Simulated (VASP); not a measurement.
Set up this calculation in VASP 6.6.1, as the native input.

- Task: single point
- Functional: PBE
- Potentials or basis: VASP PAW PBE potentials, release 64 (Mg, Se)
- Cutoff: 600 eV
- k mesh: 8 × 8 × 8
- Occupations: gaussian, width 0.01 eV
- Spin: no spin polarisation
- Dipole correction: no
- Further INCAR settings: ALGO = Normal; EDIFF = 1e-06; NBANDS = 11

The structure of MgSe lies in POSCAR:

```
MgSe
1.0
    0.0000000000      2.7362756103      2.7362756103
    2.7362756103      0.0000000000      2.7362756103
    2.7362756103      2.7362756103      0.0000000000
Mg Se
1 1
Direct
    0.0000000000      0.0000000000      0.0000000000
    0.5000000000      0.5000000000      0.5000000000
```

These files were run (other wordings do the same):

INCAR

```
SYSTEM = MgSe
  ALGO = Normal
  EDIFF = 1E-6
  ENCUT = 600
  GGA = PE
  GGA_COMPAT = .False.
  ISIF = 2
  ISMEAR = 0
  LASPH = .True.
  LCHARG = .False.
  LREAL = .False.
  LWAVE = .False.
  NBANDS = 11
  NELM = 120
  PREC = Accurate
  SIGMA = 0.01
```

KPOINTS

```
k-points
0
Gamma
  8 8 8
  0 0 0
```

Potentials or basis: VASP PAW PBE potentials, release 64 (Mg, Se).

The run is started by

```bash
$ cat potpaw_PBE.64/Mg/POTCAR potpaw_PBE.64/Se/POTCAR > POTCAR
$ mpirun -np 1 vasp_std > vasp.out
```

It gave:

```json
{
  "Pressure": "1.1 GPa",
  "Band gap on the k mesh": "1.78 eV, indirect (least direct gap 2.52 eV)"
}
```

It took 28 s on 1 thread of AMD EPYC 7R13, with other jobs on the host, peak memory 0.15 GiB.
